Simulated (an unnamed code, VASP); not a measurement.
## One calculation of NiO, two programs

Contents of INCAR:

```
PREC = Accurate
ENCUT = 700
EDIFF = 1E-6
ISMEAR = 0
SIGMA = 0.05
LREAL = False
LASPH = True
NELM = 200
ALGO = Normal
ISIF = 2
LWAVE = False
LCHARG = False
ISPIN = 2
MAGMOM = 1.58 -1.58 0 0
LORBIT = 11
LMAXMIX = 4
LDAU = True
LDAUTYPE = 1
LDAUL = 2 -1
LDAUU = 5 0
LDAUJ = 0.9 0
LDAUPRINT = 1
GGA = CA
NBANDS = 36
GGA_COMPAT = False
```

KPOINTS

```
Automatic mesh
0
Gamma
  8 8 8
```

File POSCAR:

```
NiO
1.0
    0.0000000000      2.0913095100      2.0913095100
    2.0913095100      0.0000000000      2.0913095100
    4.1826190200      4.1826190200      0.0000000000
Ni O
2 2
Direct
    0.0000000000      0.0000000000      0.0000000000
    0.0000000000      0.0000000000      0.5000000000
    0.5000000000      0.5000000000      0.2500000000
    0.5000000000      0.5000000000      0.7500000000
```

Input for the unnamed code:

```yaml
crystal:
  lattice:
    - [0.0, 2.09130951, 2.09130951]
    - [2.09130951, 0.0, 2.09130951]
    - [4.18261902, 4.18261902, 0.0]
  atoms:
    - { symbol: Ni, position: [0.0, 0.0, 0.0], spin: 1.66 }
    - { symbol: O, position: [0.5, 0.5, 0.25] }
    - { symbol: Ni, position: [0.0, 0.0, 0.5], spin: -1.66 }
    - { symbol: O, position: [0.5, 0.5, 0.75] }
basis:
  ecutwfc: 420
  ecutrho_ratio: 4
kpoints:
  mp_grid: { grid: [8, 8, 8] }
hamiltonian:
  xc: lda
  hubbard:
    sites:
      - { site: 0, l: d, u: 5.0, j: 0.9, starting_ns: [{ spin: up, occupation_matrix: s0up }, { spin: down, occupation_matrix: s0down }] }
      - { site: 2, l: d, u: 5.0, j: 0.9, starting_ns: [{ spin: up, occupation_matrix: s2up }, { spin: down, occupation_matrix: s2down }] }
    occupation_matrices:
      s0up:
        matrix:
          - [0.97, 0.0, 0.0, 0.0, 0.0]
          - [0.0, 0.97, 0.0, 0.0, 0.0]
          - [0.0, 0.0, 0.97, 0.0, 0.0]
          - [0.0, 0.0, 0.0, 0.97, 0.0]
          - [0.0, 0.0, 0.0, 0.0, 0.97]
      s0down:
        matrix:
          - [0.02, 0.0, 0.0, 0.0, 0.0]
          - [0.0, 0.97, 0.0, 0.0, 0.0]
          - [0.0, 0.0, 0.97, 0.0, 0.0]
          - [0.0, 0.0, 0.0, 0.02, 0.0]
          - [0.0, 0.0, 0.0, 0.0, 0.97]
      s2up:
        matrix:
          - [0.02, 0.0, 0.0, 0.0, 0.0]
          - [0.0, 0.97, 0.0, 0.0, 0.0]
          - [0.0, 0.0, 0.97, 0.0, 0.0]
          - [0.0, 0.0, 0.0, 0.02, 0.0]
          - [0.0, 0.0, 0.0, 0.0, 0.97]
      s2down:
        matrix:
          - [0.97, 0.0, 0.0, 0.0, 0.0]
          - [0.0, 0.97, 0.0, 0.0, 0.0]
          - [0.0, 0.0, 0.97, 0.0, 0.0]
          - [0.0, 0.0, 0.0, 0.97, 0.0]
          - [0.0, 0.0, 0.0, 0.0, 0.97]
    ns_hold: { iters: 8 }
scf:
  occupations: { method: gaussian, width: 0.05 }
  lower_state_search: "off"
  max_iter: 150
output:
  forces: true
  stress: true
  eigenvalues: true
  populations: true
  hubbard: { sites: [{ site: 0, l: d }, { site: 2, l: d }] }
magnetization:
  spin_polarized: true
  spin_locking: { lock_spins: true, n_iters: 12 }
```

Alike in both runs: task single point; functional LDA; k mesh 8 × 8 × 8; occupations gaussian, width 0.05 eV; collinear spin; Hubbard terms Ni d U = 5.0 eV, J = 0.9 eV.

```csv
,VASP,unnamed code
version,VASP 6.6.1,unnamed code
potentials or method,"VASP PAW LDA potentials, release 64 (Ni_sv_GW, O)","scalar-relativistic, plane waves, PAW"
plane-wave cutoff (eV),700,420
valence electrons in the cell,48,48
```

The unnamed code gave:

```
gap on the k mesh at the Fermi level (eV)                     : 2.55
least direct gap on the mesh (eV)                             : 3.01
pressure (GPa)                                                : -10.8
net moment per atom (μB)                                      : 0.00
size of the moment on the site where the two differ most (μB) : 1.58
```

**Question.** Estimate VASP's values.

**Answer.** gap on the k mesh at the Fermi level (eV): 2.78; least direct gap on the mesh (eV): 3.20; pressure (GPa): -12.7; net moment per atom (μB): 0.00; size of the moment on the site where the two differ most (μB): 1.63.

LDA's correlation is that of Perdew and Zunger in VASP and of Perdew and Wang (1992) in the unnamed code. Site moments also hang on the region over which each program counts them. The programs project onto different local orbitals, so the same U acts differently, and such runs can settle in different states. The unnamed code's warnings: stress scf threshold loose.

Time and hardware:

- unnamed code: 13 s of wall time on 2 threads of an Arm Neoverse V1, started by `dft run input.yaml --threads 2 --pin off --max-ram 3072MiB --backend cpu --events-out ev --progress --plain --runs-dir out`.

Each run was timed once on a host shared with other jobs, which can slow it. A run may also have computed things that aren't shown. The unnamed code was a development build.
